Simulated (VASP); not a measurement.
# ZnGe3 in VASP: a series of runs, part 2 of 2

VASP 6.6.1. The steps go on from the part before.

## Step 3: Single point, PBE (atoms moved at random)

Input file INCAR:

```
PREC = Accurate ; ENCUT = 520
EDIFF = 1E-7 ; ISMEAR = -1
SIGMA = 0.05 ; LREAL = F
LASPH = T ; NELM = 60
ALGO = Normal ; ISIF = 2
LWAVE = F ; LCHARG = F
GGA = PE ; NBANDS = 35
```

Input file KPOINTS:

```
Automatic mesh
0
Gamma
  6 6 6
```

Input file POSCAR:

```
ZnGe3
1.0
    4.2223630000      0.0000000000      0.0000000000
    0.0000000000      4.2223630000      0.0000000000
    0.0000000000      0.0000000000      4.2223630000
Ge Zn
3 1
Direct
    0.5060320000      0.5051010000     -0.0160780000
    0.5035190000     -0.0074300000      0.4919960000
   -0.0016060000      0.5006750000      0.5058690000
    0.0014170000     -0.0074880000     -0.0009320000
```

Potentials or basis: VASP PAW PBE potentials, release 64 (Ge_d, Zn).

Run with:

```bash
$ cat potpaw_PBE.64/Ge_d/POTCAR potpaw_PBE.64/Zn/POTCAR > POTCAR
$ mpirun -np 1 vasp_std > vasp.out
```

OUTCAR:

```text
PREC = Accurate
   ENCUT = 520
   EDIFF = 1E-7
   ISMEAR = -1
   LREAL = F
   LASPH = T
   NELM = 60
   ISIF = 2
   GGA = PE

 ion  position               nearest neighbor table
   1  0.506  0.505  0.984-   3 2.90   4 2.94   4 2.96
   2  0.504  0.993  0.492-   4 2.96   4 2.97
   3  0.998  0.501  0.506-   1 2.90   4 2.94   4 2.98
   4  0.001  0.993  0.999-   1 2.94   3 2.94   2 2.96   1 2.96   2 2.97   3 2.98

  LATTYP: Found a simple cubic cell.
 ALAT       =     4.2223630000

  Lattice vectors:

 A1 = (   4.2223630000,   0.0000000000,   0.0000000000)
 A2 = (   0.0000000000,   4.2223630000,   0.0000000000)
 A3 = (   0.0000000000,   0.0000000000,   4.2223630000)

Analysis of symmetry for initial positions (statically):
=====================================================================
 Subroutine PRICEL returns:
 Original cell was already a primitive cell.

 Routine SETGRP: Setting up the symmetry group for a
 simple cubic supercell.

 Subroutine GETGRP returns: Found  1 space group operations
 (whereof  1 operations were pure point group operations)
 out of a pool of 48 trial point group operations.

The static configuration has the point symmetry C_1 .

Analysis of symmetry for dynamics (positions and initial velocities):
=====================================================================
 Subroutine PRICEL returns:
 Original cell was already a primitive cell.

 Routine SETGRP: Setting up the symmetry group for a
 simple cubic supercell.

 Subroutine GETGRP returns: Found  1 space group operations
 (whereof  1 operations were pure point group operations)
 out of a pool of 48 trial point group operations.

The dynamic configuration has the point symmetry C_1 .

 Subroutine INISYM returns: Found  1 space group operations
 (whereof  1 operations are pure point group operations),
 and found     1 'primitive' translations

----------------------------------------------------------------------------------------

                                     Primitive cell

  volume of cell :      75.2778

  direct lattice vectors                    reciprocal lattice vectors
     4.222363000  0.000000000  0.000000000     0.236834209  0.000000000  0.000000000
     0.000000000  4.222363000  0.000000000     0.000000000  0.236834209  0.000000000
     0.000000000  0.000000000  4.222363000     0.000000000  0.000000000  0.236834209

  length of vectors
     4.222363000  4.222363000  4.222363000     0.236834209  0.236834209  0.236834209

  position of ions in fractional coordinates (direct lattice)
     0.506032000  0.505101000  0.983922000
     0.503519000  0.992570000  0.491996000
     0.998394000  0.500675000  0.505869000
     0.001417000  0.992512000  0.999068000

  ion indices of the primitive-cell ions
   primitive index   ion index
                 1           1
                 2           2
                 3           3
                 4           4

----------------------------------------------------------------------------------------

 KPOINTS: Automatic mesh

Automatic generation of k-mesh.
 Grid dimensions read from file:
 generate k-points for:    6    6    6

 Generating k-lattice:

  Cartesian coordinates                     Fractional coordinates (reciprocal lattice)
     0.039472368  0.000000000  0.000000000     0.166666667  0.000000000  0.000000000
     0.000000000  0.039472368  0.000000000     0.000000000  0.166666667  0.000000000
     0.000000000  0.000000000  0.039472368     0.000000000  0.000000000  0.166666667

  Length of vectors
     0.039472368  0.039472368  0.039472368

  Shift w.r.t. Gamma in fractional coordinates (k-lattice)
     0.000000000  0.000000000  0.000000000

 Subroutine IBZKPT returns following result:
 ===========================================

 Found    112 irreducible k-points:

 Following reciprocal coordinates:
            Coordinates               Weight
  0.000000  0.000000  0.000000      1.000000
  0.166667  0.000000  0.000000      2.000000
  0.000000  0.166667  0.000000      2.000000
  0.000000  0.000000  0.166667      2.000000
  0.333333  0.000000  0.000000      2.000000
  0.000000  0.333333  0.000000      2.000000
[... 16 lines left out ...]
  0.000000 -0.333333  0.166667      2.000000
 -0.166667  0.000000  0.333333      2.000000
 [... further k-points ...]
   k-points           NKPTS =    112   k-points in BZ     NKDIM =    112   number of bands    NBANDS=     35
   number of dos      NEDOS =    301   number of ions     NIONS =      4
   total plane-waves  NPLWV =  32768
   dimension x,y,z NGX =    32 NGY =   32 NGZ =   32
   dimension x,y,z NGXF=    64 NGYF=   64 NGZF=   64
   ions per type =               3   1
   NGX,Y,Z   is equivalent  to a cutoff of  12.60, 12.60, 12.60 a.u.
   NGXF,Y,Z  is equivalent  to a cutoff of  25.20, 25.20, 25.20 a.u.
 SYSTEM =  unknown system
   PREC   = accura    normal or accurate (medium, high low for compatibility)
   ISTART =      0    job   : 0-new  1-cont  2-samecut
   ICHARG =      2    charge: 1-file 2-atom 10-const
   ISPIN  =      1    spin polarized calculation?
   LNONCOLLINEAR =      F non collinear calculations
   LSORBIT =      F    spin-orbit coupling
   LASPH  =      T    aspherical Exc in radial PAW
   ENCUT  =  520.0 eV  38.22 Ry    6.18 a.u.   7.85  7.85  7.85*2*pi/ulx,y,z
   NELM   =     60;   NELMIN=  2; NELMDL= -5     # of ELM steps
   EDIFF  = 0.1E-06   stopping-criterion for ELM
   LREAL  =      F    real-space projection
   EDIFFG = 0.1E-05   stopping-criterion for IOM
   NSW    =      0    number of steps for IOM
   IBRION =     -1    ionic relax: 0-MD 1-quasi-New 2-CG
   NFREE  =      0    steps in history (QN), initial steepest desc. (CG)
   ISIF   =      2    stress and relaxation
   ISYM   =      2    0-nonsym 1-usesym 2-fastsym
   POTIM  = 0.5000    time-step for ionic-motion
   TEBEG  =    0.0;   TEEND  =   0.0 temperature during run
   PSTRESS=    0.0 pullay stress
   NELECT =      54.0000    total number of electrons
   NUPDOWN=      -1.0000    fix difference up-down
   EMIN   =  10.00;   EMAX   =-10.00  energy-range for DOS
   EFERMI =   0.00;   METHOD = LEGACY
   ISMEAR =    -1;   SIGMA  =   0.05  broadening in eV -4-tet -1-fermi 0-gaus
   EFERMI_NEDOS =   21; number of points for ismear=-14 and -15
   IALGO  =     38    algorithm
   IMIX   =      4    mixing-type and parameters
     AMIX     =   0.40;   BMIX     =  1.00
     AMIX_MAG =   1.60;   BMIX_MAG =  1.00
  volume/ion in A,a.u.               =      18.82       127.00
  Fermi-wavevector in a.u.,A,eV,Ry     =   1.465493  2.769381 29.220834  2.147671
  Thomas-Fermi vector in A             =   2.581344
   LORBIT       =      0    0 simple, 1 ext, 2 COOP (PROOUT), +10 PAW based schemes
   GGA     = PE    functional components
   LHFCALC =     F    Hartree Fock is set to
   AEXX    =    0.0000 exact exchange contribution
   IVDW    =     0    specifies the selected vdW correction
   LEPSILON=     F    determine dielectric tensor
   LRPA    =     F    only Hartree local field effects (RPA)
 non-spin polarized calculation
  energy-cutoff  :      520.00
  volume of cell :       75.28
 maximum number of plane-waves:      2048
   NGX = 15   NGY = 15   NGZ = 15

 number of electron      54.0000001 magnetization

 Free energy of the ion-electron system (eV)
  ---------------------------------------------------
  ext. energy  EPLUGINS =         0.00000000
  ---------------------------------------------------
  free energy    TOTEN  =       -13.51120156 eV

  energy without entropy =      -13.48795646  energy(sigma->0) =      -13.49957901

 E-fermi :   5.7221     XC(G=0): -11.1086

 val. band max:        5.6891693654   @ k =   0.1667   0.5000   0.5000
 cond. band min:       5.7232496472   @ k =   0.3333   0.0000   0.5000
 fundamental gap:      0.0340802817
 Fermi energy:         5.7221089525

 k-point     1 :       0.0000    0.0000    0.0000
  band No.  band energies     occupation
      1     -19.2146      2.00000
      2     -19.2143      2.00000
      3     -19.2127      2.00000
      4     -19.2015      2.00000
      5     -19.1683      2.00000
      6     -19.1653      2.00000
[... 27 lines left out ...]
     34      12.8961      0.00000
     35      12.9128      0.00000
[... 843 lines left out ...]
      5     -19.1622      2.00000
      6     -19.1450      2.00000
[... 27 lines left out ...]
     34      11.8538      0.00000
     35      12.2814      0.00000

 [... further k-points ...]

------------------------ aborting loop because EDIFF is reached ----------------------------------------

  FORCE on cell =-STRESS in cart. coord.  units (eV):
  Direction    XX          YY          ZZ          XY          YZ          ZX
  --------------------------------------------------------------------------------------
  -------------------------------------------------------------------------------------
  Total        0.0499845     -0.0230398     -0.0090537     -0.0069878     -0.0262014     -0.0325603
  in kB        1.0638463     -0.4903678     -0.1926942     -0.1487250     -0.5576588     -0.6929992
  external PRESSURE =       0.1269281 kB  Pullay stress =       0.0000000 kB

 VOLUME and BASIS-vectors are now :
 -----------------------------------------------------------------------------
  energy-cutoff  :      520.00
  volume of cell :       75.28
      direct lattice vectors                 reciprocal lattice vectors
     4.222363000  0.000000000  0.000000000     0.236834209  0.000000000  0.000000000
     0.000000000  4.222363000  0.000000000     0.000000000  0.236834209  0.000000000
     0.000000000  0.000000000  4.222363000     0.000000000  0.000000000  0.236834209

 POSITION                                       TOTAL-FORCE (eV/Angst)
 -----------------------------------------------------------------------------------
      2.13665      2.13272      4.15448        -0.020465     -0.055771     -0.000598
      2.12604      4.19099      2.07739        -0.026794      0.036712     -0.041247
      4.21558      2.11403      2.13596         0.008409     -0.072364     -0.007621
      0.00598      4.19075      4.21843         0.038850      0.091424      0.049466
 -----------------------------------------------------------------------------------
    total drift:                                0.000657     -0.000011     -0.000377

  FREE ENERGIE OF THE ION-ELECTRON SYSTEM (eV)
  ---------------------------------------------------
  free  energy   TOTEN  =       -13.5112015570 eV

  energy  without entropy=      -13.4879564577  energy(sigma->0) =      -13.49957901
```

stdout:

```text
POSCAR found type information on POSCAR GeZn
 POSCAR found :  2 types and       4 ions
 scaLAPACK will be used
 LDA part: xc-table for (Slater+PW92), standard interpolation
 POSCAR, INCAR and KPOINTS ok, starting setup
 FFT: planning ... GRIDC
 FFT: planning ... GRID_SOFT
 FFT: planning ... GRID
 WAVECAR not read
 entering main loop
```

Wall time 4.7 min (1 thread of Intel Xeon 8481C, shared host); peak memory 0.35 GiB.

Results:

```
Free energy            : -13.5112 eV
Pressure               : 0.0 GPa
Largest force          : 0.111 eV/Å
Band gap on the k mesh : zero (bands 27 and 28 overlap by 3.53 eV)
```

Forces in eV/Å, atoms in the order of the input:
```
Ge  -0.020 -0.056 -0.001
Ge  -0.027  0.037 -0.041
Ge   0.008 -0.072 -0.008
Zn   0.039  0.091  0.049
```

Caveat: the cell differs from its parent crystal (atoms moved at random).

The gap in the log of VASP goes by the Fermi energy; the results here count the filled bands.